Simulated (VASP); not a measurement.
Write the native input for VASP 6.6.1 that does the following.

- Task: single point
- Functional: PBE
- Potentials or basis: VASP PAW PBE potentials, release 64 (Tb_3, Ga_d, O), 4f in core
- Cutoff: 600 eV
- k mesh: 6 × 6 × 6
- Occupations: gaussian, width 0.1 eV
- Spin: no spin polarisation
- Dipole correction: no
- Mended: yes
- Further INCAR settings: ALGO = Normal; EDIFF = 1e-06; NBANDS = 28

The structure of TbGa2O lies in POSCAR:

```
TbGa2O
1.0
    1.7080944600      0.9861688000      5.9587863500
   -1.7080944600      0.9861688000      5.9587863500
    0.0000000000     -1.9723376000      5.9587863500
Tb Ga O
1 2 1
Direct
    0.5000000000      0.5000000000      0.5000000000
    0.2303145500      0.2303145500      0.2303145500
    0.7696854500      0.7696854500      0.7696854500
    0.0000000000      0.0000000000      0.0000000000
```

The cell was built from a structure type or drawn by symmetry, and may not be a known phase.

These files were run (other wordings do the same):

INCAR

```
ALGO = Normal
EDIFF = 1E-6
ENCUT = 600
GGA = PE
GGA_COMPAT = False
ISIF = 2
ISMEAR = 0
LASPH = True
LCHARG = False
LMAXMIX = 6
LREAL = False
LWAVE = False
NBANDS = 28
NELM = 200
PREC = Accurate
SIGMA = 0.1
```

KPOINTS

```
k-points
0
Gamma
  6 6 6
```

Potentials or basis: VASP PAW PBE potentials, release 64 (Tb_3, Ga_d, O), 4f in core.

Run with:

```sh
$ cat potpaw_PBE.64/Tb_3/POTCAR potpaw_PBE.64/Ga_d/POTCAR potpaw_PBE.64/O/POTCAR > POTCAR
$ mpirun -np 1 vasp_std > vasp.out
```

It gave:

| Quantity | Value |
| --- | --- |
| Pressure | 63.6 GPa |
| Largest force | 9.757 eV/Å |
| Band gap on the k mesh | zero (an odd number of electrons rules out a gap without spin polarisation) |

Caveat: the cell stands under pressure; spin-orbit coupling is left out, which moves the levels of the heavy elements; the 4f electrons are frozen in the core, so they carry no moment and show no levels; an odd number of electrons without spin polarisation forces a metal; a magnetic or distorted state may lie lower; the run has no spin polarisation.

Wall time 2.2 min on 1 thread of Intel(R) Xeon(R) Platinum 8488C (Sapphire Rapids), with other jobs on the host, peak memory 0.39 GiB.
